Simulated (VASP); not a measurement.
# PtSe2 (Cmm2) in VASP: a series of runs

PtSe2 is run at these levels: PBE; tasks: single point, relaxation of cell and atoms.

All numbers are computed with VASP 6.6.1; they aren't measurements. Logs are shortened: lines on timing, memory, paths and dates and some standing lists are left out, and cuts for length are marked.

## Step 1: The cell of the first run

It takes space group Cmm2 (No. 35, orthorhombic). Conventional cell: a = 5.348 Å, b = 7.590 Å, c = 3.950 Å, α = 90.00°, β = 90.00°, γ = 90.00°. Within 3.3 Å of Pt (site symmetry mm2) lie 4 Se at 2.46 Å. Se (site symmetry 2) has 2 Pt at 2.46 Å and 2 Se at 2.67 Å within 3.3 Å.

The cell was generated, and may not be a known phase.

## Step 2: Single point, PBE

Input file INCAR:

```
PREC     = Accurate       # precision mode
ENCUT    = 520            # plane-wave cutoff, eV
EDIFF    = 1E-7           # SCF threshold, eV
ISMEAR   = 0              # smearing method
SIGMA    = 0.1            # smearing width, eV
LREAL    = False          # projectors in reciprocal space
LASPH    = True           # aspherical terms in the spheres
NELM     = 60             # most SCF steps
ALGO     = Normal         # electronic algorithm
ISIF     = 2              # what is computed and relaxed
LWAVE    = False          # write WAVECAR
LCHARG   = False          # write CHGCAR
GGA      = PE             # functional
NBANDS   = 18             # bands
```

Input file KPOINTS:

```
regular mesh
0
Gamma
  10 10 12
```

Input file POSCAR:

```
PtSe2
1.0
    2.6741049325     -3.7947828260      0.0000000000
    2.6741049325      3.7947828260      0.0000000000
    0.0000000000      0.0000000000      3.9501125497
Pt Se
1 2
Direct
    0.0000000000      0.0000000000      0.5603979749
    0.0000000000      0.5000000000      0.3518137776
    0.5000000000      0.0000000000      0.3518137776
```

Potentials or basis: VASP PAW PBE potentials, release 64 (Pt, Se).

Run with:

```console
cat potpaw_PBE.64/Pt/POTCAR potpaw_PBE.64/Se/POTCAR > POTCAR
mpirun -np 1 vasp_std > vasp.out
```

OUTCAR:

```text
PREC = Accurate
   ENCUT = 520
   EDIFF = 1E-7
   ISMEAR = 0
   LREAL = False
   LASPH = True
   NELM = 60
   ISIF = 2
   GGA = PE

 ion  position               nearest neighbor table
   1  0.000  0.000  0.560-   2 2.46   3 2.46   2 2.46   3 2.46
   2  0.000  0.500  0.352-   1 2.46   1 2.46   3 2.67   3 2.67
   3  0.500  0.000  0.352-   1 2.46   1 2.46   2 2.67   2 2.67

  LATTYP: Found a base centered orthorhombic cell.
 ALAT       =     5.3482098650
 B/A-ratio  =     1.4190852348
 C/A-ratio  =     0.7385859286

  Lattice vectors:

 A1 = (   2.6741049325,  -3.7947828260,   0.0000000000)
 A2 = (   2.6741049325,   3.7947828260,   0.0000000000)
 A3 = (   0.0000000000,   0.0000000000,   3.9501125497)

Analysis of symmetry for initial positions (statically):
=====================================================================
 Subroutine PRICEL returns:
 Original cell was already a primitive cell.

 Routine SETGRP: Setting up the symmetry group for a
 base centered orthorhombic supercell.

 Subroutine GETGRP returns: Found  4 space group operations
 (whereof  4 operations were pure point group operations)
 out of a pool of  8 trial point group operations.

The static configuration has the point symmetry C_2v.

Analysis of symmetry for dynamics (positions and initial velocities):
=====================================================================
 Subroutine PRICEL returns:
 Original cell was already a primitive cell.

 Routine SETGRP: Setting up the symmetry group for a
 base centered orthorhombic supercell.

 Subroutine GETGRP returns: Found  4 space group operations
 (whereof  4 operations were pure point group operations)
 out of a pool of  8 trial point group operations.

The dynamic configuration has the point symmetry C_2v.

 Subroutine INISYM returns: Found  4 space group operations
 (whereof  4 operations are pure point group operations),
 and found     1 'primitive' translations

----------------------------------------------------------------------------------------

                                     Primitive cell

  volume of cell :      80.1687

  direct lattice vectors                    reciprocal lattice vectors
     2.674104933 -3.794782826  0.000000000     0.186978452 -0.131759846  0.000000000
     2.674104933  3.794782826  0.000000000     0.186978452  0.131759846  0.000000000
[... 86 lines left out ...]
   NELM   =     60;   NELMIN=  2; NELMDL= -5     # of ELM steps
   EDIFF  = 0.1E-06   stopping-criterion for ELM
   LREAL  =      F    real-space projection
   EDIFFG = 0.1E-05   stopping-criterion for IOM
   NSW    =      0    number of steps for IOM
   IBRION =     -1    ionic relax: 0-MD 1-quasi-New 2-CG
   NFREE  =      0    steps in history (QN), initial steepest desc. (CG)
   ISIF   =      2    stress and relaxation
   ISYM   =      2    0-nonsym 1-usesym 2-fastsym
   POTIM  = 0.5000    time-step for ionic-motion
   TEBEG  =    0.0;   TEEND  =   0.0 temperature during run
   PSTRESS=    0.0 pullay stress
   NELECT =      22.0000    total number of electrons
   NUPDOWN=      -1.0000    fix difference up-down
   EMIN   =  10.00;   EMAX   =-10.00  energy-range for DOS
   EFERMI =   0.00;   METHOD = LEGACY
   ISMEAR =     0;   SIGMA  =   0.10  broadening in eV -4-tet -1-fermi 0-gaus
   EFERMI_NEDOS =   21; number of points for ismear=-14 and -15
   IALGO  =     38    algorithm
   IMIX   =      4    mixing-type and parameters
     AMIX     =   0.40;   BMIX     =  1.00
     AMIX_MAG =   1.60;   BMIX_MAG =  1.00
  volume/ion in A,a.u.               =      26.72       180.34
  Fermi-wavevector in a.u.,A,eV,Ry     =   1.063851  2.010387 15.398786  1.131779
  Thomas-Fermi vector in A             =   2.199350
   LORBIT       =      0    0 simple, 1 ext, 2 COOP (PROOUT), +10 PAW based schemes
   GGA     = PE    functional components
   LHFCALC =     F    Hartree Fock is set to
   AEXX    =    0.0000 exact exchange contribution
   IVDW    =     0    specifies the selected vdW correction
   LEPSILON=     F    determine dielectric tensor
   LRPA    =     F    only Hartree local field effects (RPA)
 non-spin polarized calculation
 Gauss-broadening in eV      SIGMA  =   0.10
  energy-cutoff  :      520.00
  volume of cell :       80.17
 maximum number of plane-waves:      2175
   NGX = 17   NGY = 17   NGZ = 15

 number of electron      21.9999998 magnetization

 Free energy of the ion-electron system (eV)
  ---------------------------------------------------
  ext. energy  EPLUGINS =         0.00000000
  ---------------------------------------------------
  free energy    TOTEN  =       -12.59500934 eV

  energy without entropy =      -12.58763589  energy(sigma->0) =      -12.59132261

 E-fermi :   2.9159     XC(G=0):  -9.1006

 val. band max:        2.9120560922   @ k =   0.2000   0.0000   0.5000
 cond. band min:       2.9251001878   @ k =   0.5000   0.5000   0.1667
 fundamental gap:      0.0130440955
 Fermi energy:         2.9159209716

 k-point     1 :       0.0000    0.0000    0.0000
  band No.  band energies     occupation
      1     -11.8224      2.00000
      2      -8.7343      2.00000
      3      -3.4107      2.00000
      4      -0.9956      2.00000
      5      -0.6025      2.00000
      6      -0.2605      2.00000
[... 481 lines left out ...]
      5      -1.7608      2.00000
      6       0.1933      2.00000
[... 10 lines left out ...]
     17      11.6208      0.00000
     18      12.6521      0.00000

 [... further k-points ...]

------------------------ aborting loop because EDIFF is reached ----------------------------------------

  FORCE on cell =-STRESS in cart. coord.  units (eV):
  Direction    XX          YY          ZZ          XY          YZ          ZX
  --------------------------------------------------------------------------------------
  -------------------------------------------------------------------------------------
  Total        0.0131252      0.0139002      0.0157361      0.0000000      0.0000000      0.0000000
  in kB        0.2623072      0.2777971      0.3144878      0.0000000      0.0000000      0.0000000
  external PRESSURE =       0.2848640 kB  Pullay stress =       0.0000000 kB

 VOLUME and BASIS-vectors are now :
 -----------------------------------------------------------------------------
  energy-cutoff  :      520.00
  volume of cell :       80.17
      direct lattice vectors                 reciprocal lattice vectors
     2.674104933 -3.794782826  0.000000000     0.186978452 -0.131759846  0.000000000
     2.674104933  3.794782826  0.000000000     0.186978452  0.131759846  0.000000000
     0.000000000  0.000000000  3.950112550     0.000000000  0.000000000  0.253157344

 POSITION                                       TOTAL-FORCE (eV/Angst)
 -----------------------------------------------------------------------------------
      0.00000      0.00000      2.21364         0.000000     -0.000000      0.025583
      1.33705      1.89739      1.38970         0.000000      0.000000     -0.012792
      1.33705     -1.89739      1.38970         0.000000      0.000000     -0.012792
 -----------------------------------------------------------------------------------
    total drift:                                0.000000     -0.000000      0.000770

  FREE ENERGIE OF THE ION-ELECTRON SYSTEM (eV)
  ---------------------------------------------------
  free  energy   TOTEN  =       -12.5950093351 eV

  energy  without entropy=      -12.5876358868  energy(sigma->0) =      -12.59132261
```

OSZICAR:

```text
N       E                     dE             d eps       ncg     rms          rms(c)
DAV:   1     0.111873420849E+03    0.11187E+03   -0.96942E+03  7812   0.105E+03
DAV:   2    -0.711047088574E+01   -0.11898E+03   -0.11494E+03  9776   0.196E+02
DAV:   3    -0.129243692885E+02   -0.58139E+01   -0.57503E+01  9576   0.451E+01
DAV:   4    -0.129805529328E+02   -0.56184E-01   -0.56144E-01  9452   0.478E+00
DAV:   5    -0.129813076064E+02   -0.75467E-03   -0.75464E-03  9272   0.533E-01    0.108E+01
DAV:   6    -0.127203250810E+02    0.26098E+00   -0.18911E+00  8340   0.117E+01    0.682E+00
DAV:   7    -0.126095788033E+02    0.11075E+00   -0.42817E-01  8218   0.625E+00    0.379E+00
DAV:   8    -0.125975094655E+02    0.12069E-01   -0.76455E-02  8694   0.169E+00    0.469E-01
DAV:   9    -0.125952684165E+02    0.22410E-02   -0.55118E-03  8580   0.615E-01    0.216E-01
DAV:  10    -0.125949798472E+02    0.28857E-03   -0.22167E-03  8672   0.258E-01    0.387E-02
DAV:  11    -0.125950022882E+02   -0.22441E-04   -0.14162E-04  9244   0.835E-02    0.197E-02
DAV:  12    -0.125950072308E+02   -0.49426E-05   -0.12416E-05  8398   0.288E-02    0.132E-02
DAV:  13    -0.125950091003E+02   -0.18695E-05   -0.46817E-06  8440   0.120E-02    0.241E-03
DAV:  14    -0.125950093014E+02   -0.20106E-06   -0.59401E-07  8710   0.475E-03    0.809E-04
DAV:  15    -0.125950093351E+02   -0.33688E-07   -0.19404E-08  7564   0.944E-04
   1 F= -.12595009E+02 E0= -.12591323E+02  d E =-.737345E-02
```

Run time: 1.7 min. Hardware: 1 thread of Intel Xeon 6975P-C (Granite Rapids), shared host; peak memory 0.42 GiB.

What came out:

| Item | Value |
| --- | --- |
| Free energy | -12.5950 eV |
| Pressure | 0.0 GPa |
| Largest force | 0.026 eV/Å |
| Band gap on the k mesh | zero (bands 11 and 12 overlap by 0.46 eV) |

Forces on the atoms (eV/Å):
```
Pt   0.000  0.000  0.026
Se   0.000  0.000 -0.013
Se   0.000  0.000 -0.013
```

Levels at points of the mesh, in eV from the Fermi level:
| k point | band 7 | band 8 | band 9 | band 10 | band 11 | band 12 | band 13 | band 14 | band 15 | band 16 |
| --- | --- | --- | --- | --- | --- | --- | --- | --- | --- | --- |
| (0.00, 0.00, 0.00) | -2.64 | -2.37 | -0.94 | -0.40 | -0.36 | 1.87 | 1.95 | 4.10 | 4.28 | 6.52 |
| (0.50, 0.00, 0.00) | -2.12 | -1.71 | -1.58 | -0.87 | -0.34 | 0.09 | 1.34 | 4.34 | 6.03 | 7.80 |
| (0.50, 0.50, 0.00) | -2.43 | -1.81 | -1.55 | -1.17 | 0.27 | 2.62 | 5.01 | 5.31 | 6.24 | 6.89 |
| (0.00, 0.00, 0.50) | -2.96 | -2.62 | -0.92 | 0.02 | 0.16 | 1.15 | 2.94 | 4.21 | 5.78 | 6.19 |
| (0.50, 0.00, 0.50) | -3.23 | -1.32 | -1.16 | -1.00 | -0.27 | 0.15 | 0.60 | 3.88 | 6.58 | 8.22 |
| (0.50, 0.50, 0.50) | -2.42 | -1.54 | -1.47 | -1.26 | -0.55 | 1.44 | 2.60 | 5.22 | 5.40 | 8.81 |

Caveat: spin-orbit coupling is left out, which moves the levels of the heavy elements.

## Step 3: Relaxation of cell and atoms, PBE

This run uses another cell than the first one, of 24.78 Å³/atom.

Input file INCAR:

```
PREC = Accurate
ENCUT = 600
EDIFF = 1E-6
ISMEAR = 0
SIGMA = 0.1
LREAL = False
LASPH = True
NELM = 80
ALGO = Normal
ISIF = 3
LWAVE = False
LCHARG = False
GGA = PE
IBRION = 2
NSW = 100
EDIFFG = -0.01
```

KPOINTS is that of step 2.

Input file POSCAR:

```
PtSe2
1.0
    2.7130915752     -3.6940126989      0.0000000000
    2.7130915752      3.6940126989      0.0000000000
    0.0000000000      0.0000000000      3.7094250778
Pt Se
1 2
Direct
    0.0000000000      0.0000000000      0.5939835134
    0.0000000000      0.5000000000      0.3350210083
    0.5000000000      0.0000000000      0.3350210083
```

Potentials or basis: VASP PAW PBE potentials, release 64 (Pt, Se).

Run with:

```console
cat potpaw_PBE.64/Pt/POTCAR potpaw_PBE.64/Se/POTCAR > POTCAR
mpirun -np 1 vasp_std > vasp.out
```

Wall time 78 min (1 thread of Intel Xeon 8259CL, shared host); peak memory 0.49 GiB.

It converged, with:

```
Free energy                           : -12.5945 eV
Relaxed volume                        : 26.75 Å³/atom
Relaxed cell                          : a = 4.640 Å, b = 4.640 Å, c = 3.956 Å, α = 90.00°, β = 90.00°, γ = 109.57°
Space group after relaxing (to 0.1 Å) : Cmm2 (No. 35)
Energy gained by relaxing             : 12.7 meV/atom
Ionic steps                           : 21
Pressure after relaxing               : 0.0 GPa
Largest force after relaxing          : 0.003 eV/Å
Band gap on the k mesh                : zero (bands 11 and 12 overlap by 0.45 eV)
```

Forces on the atoms (eV/Å):
```
Pt   0.000  0.000  0.003
Se   0.000  0.000 -0.002
Se   0.000  0.000 -0.002
```

The path:
```csv
step,energy change (eV),largest force (eV/Å),pressure (GPa),volume (Å³)
1,0.0000,0.3736,-0.36,74.35
2,-0.0136,0.1872,0.70,73.75
3,-0.0163,0.0655,1.42,73.35
4,-0.0237,0.0911,0.84,73.90
5,-0.0275,0.1320,-0.09,74.83
6,-0.0277,0.1262,0.06,74.69
7,-0.0287,0.1002,0.06,74.82
8,-0.0306,0.0220,0.12,75.22
9,-0.0296,0.1331,0.25,76.01
10,-0.0310,0.0337,0.17,75.49
11,-0.0323,0.0289,0.12,75.88
12,-0.0351,0.0207,0.00,77.03
13,-0.0365,0.0286,-0.12,79.34
14,-0.0367,0.1160,0.52,79.56
15,-0.0372,0.0754,0.23,79.46
16,-0.0379,0.0289,-0.07,80.19
17,-0.0379,0.0298,-0.06,80.17
18,-0.0381,0.0150,0.04,80.21
19,-0.0381,0.0138,0.04,80.21
20,-0.0381,0.0121,-0.09,80.31
21,-0.0381,0.0031,0.00,80.25
```

Final structure:
```xyz
3
Lattice="2.6755 -3.7907 0.0000 2.6755 3.7907 0.0000 0.0000 0.0000 3.9563" Properties=species:S:1:pos:R:3 pbc="T T T"
Pt    0.0000    0.0000    2.2196
Se    1.3378    1.8954    1.3906
Se    1.3378   -1.8954    1.3906
```

Levels at points of the mesh, in eV from the Fermi level:
```
           k point  band 7  band 8  band 9  band 10  band 11  band 12  band 13  band 14  band 15
(0.00, 0.00, 0.00)   -2.64   -2.37   -0.94    -0.38    -0.36     1.87     1.95     4.09     4.28
(0.50, 0.00, 0.00)   -2.12   -1.71   -1.58    -0.89    -0.33     0.09     1.35     4.32     6.03
(0.50, 0.50, 0.00)   -2.43   -1.81   -1.56    -1.17     0.26     2.62     4.99     5.29     6.24
(0.00, 0.00, 0.50)   -2.97   -2.62   -0.92     0.04     0.17     1.16     2.96     4.20     5.78
(0.50, 0.00, 0.50)   -3.23   -1.32   -1.17    -1.01    -0.26     0.17     0.60     3.88     6.58
(0.50, 0.50, 0.50)   -2.41   -1.55   -1.48    -1.27    -0.56     1.43     2.59     5.20     5.41
```

Caveat: spin-orbit coupling is left out, which moves the levels of the heavy elements.
